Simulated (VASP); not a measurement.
# WS3: single point with PBE

The system is WS3.

```xyz
4
Lattice="-2.4064 2.4064 2.8199 2.4064 -2.4064 2.8199 2.4064 2.4064 -2.8199" Properties=species:S:1:pos:R:3 pbc="T T T"
W     0.0000    0.0000    2.8199
S     0.0000    2.4064    0.0000
S     2.4064    0.0000    0.0000
S     0.0000    0.0000    0.0000
```

The cell was built from a structure type or drawn by symmetry, and may not be a known phase.

```yaml
Program: VASP 6.6.1
Task: single point
Functional: PBE
Potentials_or_basis: VASP PAW PBE potentials, release 64 (W_sv, S)
Cutoff: 500 eV
k_mesh: 4 × 4 × 4
Occupations: gaussian, width 0.15 eV
Spin: no spin polarisation
Dipole_correction: no
Further_INCAR_settings: ALGO = Normal; EDIFF = 1e-06; NBANDS = 24
```

The pressure is -0.4 GPa and the band gap on the k mesh is zero (bands 16 and 17 overlap by 0.89 eV).

Stress tensor (GPa, compression positive):
```
-0.40  0.00  0.00
 0.00 -0.40  0.00
 0.00  0.00 -0.30
```

Levels at points of the mesh, in eV from the Fermi level:
```
           k point  band 14  band 15  band 16  band 17  band 18  band 19
(0.00, 0.00, 0.00)    -2.24    -1.97    -1.97    -0.56     0.55     0.61
(0.50, 0.00, 0.00)    -2.42    -2.30    -0.55     0.12     1.22     2.16
(0.50, 0.50, 0.00)    -2.56    -2.40    -1.08     0.04     1.26     1.94
(0.50, 0.50, 0.50)    -1.32    -0.36    -0.36     0.23     0.68     0.83
```

Wall time 19 s on 1 thread of Intel Xeon 8259CL (shared host), peak memory 0.18 GiB.

Caveat: the k points lie up to 0.43 Å⁻¹ apart, too coarse for converged energies and pressures of a metal; spin-orbit coupling is left out, which moves the levels of the heavy elements.
